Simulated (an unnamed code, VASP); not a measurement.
## HfH3: VASP beside the unnamed code

```
CELL_PARAMETERS angstrom
-1.51737 1.51271 3.06452
1.50010 -1.52301 3.06101
1.54683 1.55246 -3.06970
ATOMIC_POSITIONS crystal
Hf 0.99757 0.99572 0.99089
H 0.73274 0.25752 0.48570
H 0.22152 0.72144 0.48195
H 0.50363 0.51251 0.97904
```

Change from the starting cell: ecut displaced: 600 eV.

Alike in both runs: task single point; functional PBEsol; k mesh 10 × 10 × 12; occupations gaussian, width 0.1 eV; no spin polarisation.

|  | VASP | unnamed code |
| --- | --- | --- |
| version | VASP 6.6.1 | unnamed code |
| potentials or method | VASP PAW PBE potentials, release 64 (Hf_pv, H) | scalar-relativistic, plane waves, PAW |
| plane-wave cutoff (eV) | 520 | 600 |
| valence electrons in the cell | 13 | 29 |

|  | VASP | unnamed code | unnamed code less VASP |
| --- | --- | --- | --- |
| gap on the k mesh at the Fermi level (eV) | none | none | - |
| pressure (GPa) | -5.5 | -4.6 | +0.92 |
| traceless stress, the component that is largest in VASP (GPa) | -3.55 | -3.62 | -0.070 |
| rms of the force components (eV/Å) | 0.210 | 0.209 | -0.0013 |

VASP's potentials were made for PBE, not for PBEsol. Atom by atom the forces differ by 0.002 eV/Å (rms over components). A gap of «none» marks a metal or a gap that the smearing closes. VASP's potentials hold 13 valence electrons a cell and the unnamed code's 29, so a difference there can come from the potentials and not from the codes.

Neither program's run includes spin-orbit coupling.
